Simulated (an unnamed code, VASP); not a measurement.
Re: VASP beside the unnamed code

```xyz
3
Lattice="4.3604 0.0000 0.0000 -2.1802 3.7762 0.0000 0.0000 0.0000 2.7184" Properties=species:S:1:pos:R:3 pbc="T T T"
Re    0.0000    0.0000    0.0000
Re    0.0000    2.5175    1.3592
Re    2.1802    1.2587    1.3592
```

Alike in both runs: task relaxation of cell and atoms; functional r2SCAN; k mesh 12 × 12 × 16; occupations gaussian, width 0.1 eV; no spin polarisation.

|  | VASP | unnamed code |
| --- | --- | --- |
| version | VASP 6.6.1 | unnamed code |
| potentials or method | VASP PAW PBE potentials, release 64 (Re) | scalar-relativistic, plane waves, PAW |
| plane-wave cutoff (eV) | 600 | 500 |
| valence electrons in the cell | 21 | 45 |

```csv
,VASP,unnamed code,unnamed code less VASP
"gap on the k mesh at the Fermi level, each at its own relaxed structure (eV)",none,none,-
relaxed volume (Å³/atom),14.92,14.93,+0.008
relaxed length of the cell vector where the two differ most in proportion (Å),2.728,2.726,-0.0020
```

VASP's potentials were made for PBE, not for r2SCAN. A gap of «none» marks a metal or a gap that the smearing closes. VASP's potentials hold 21 valence electrons a cell and the unnamed code's 45, so a difference there can come from the potentials and not from the codes.

Neither program's run includes spin-orbit coupling.
